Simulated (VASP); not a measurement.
Wanted: the native input for a VASP 6.6.1 run.

```
Task                   : single point
Functional             : LDA
Potentials or basis    : VASP PAW LDA potentials, release 64 (Sr_sv, Ga_d, Sn_d, H)
Cutoff                 : 500 eV
k mesh                 : 7 × 7 × 5
Occupations            : fermi-dirac, width 0.03 eV
Spin                   : no spin polarisation
Dipole correction      : no
Further INCAR settings : ALGO = Normal; EDIFF = 1e-06; NBANDS = 27
```

The structure of SrGaSnH lies in POSCAR:

```
SrGaSnH
1.0
    4.4977955144      0.0000000000      0.0000000000
   -2.2488977571      3.8952051764      0.0000000000
    0.0000000000      0.0000000000      5.2084466383
Sr Ga Sn H
1 1 1 1
Direct
    0.0000000000      0.0000000000      0.0000000000
    0.6666666667      0.3333333333      0.6006000000
    0.3333333333      0.6666666667      0.4521000000
    0.6666666667      0.3333333333      0.9366000000
```

One way to write it, as run:

INCAR

```
ALGO = Normal
EDIFF = 1E-6
ENCUT = 500
GGA = CA
GGA_COMPAT = F
ISIF = 2
ISMEAR = -1
LASPH = T
LCHARG = T
LELF = T
LREAL = F
LVHAR = T
LWAVE = F
NBANDS = 27
NELM = 120
PREC = Accurate
SIGMA = 0.03
```

KPOINTS

```
k-points
0
Gamma
  7 7 5
```

Potentials or basis: VASP PAW LDA potentials, release 64 (Sr_sv, Ga_d, Sn_d, H).

Launch:

```console
$ cat potpaw_LDA.64/Sr_sv/POTCAR potpaw_LDA.64/Ga_d/POTCAR potpaw_LDA.64/Sn_d/POTCAR potpaw_LDA.64/H/POTCAR > POTCAR
$ mpirun -np 1 vasp_std > vasp.out
```

It gave:

```json
{
 "Pressure": "-4.2 GPa",
 "Largest force": "0.109 eV/Å",
 "Band gap on the k mesh": "0.45 eV (least direct gap 0.55 eV)"
}
```

Caveat: the cell stands under tension; spin-orbit coupling is left out, which moves the levels of the heavy elements.

Run time: 120 s on 1 thread of Intel Xeon 8481C, with other jobs on the host, peak memory 0.24 GiB.
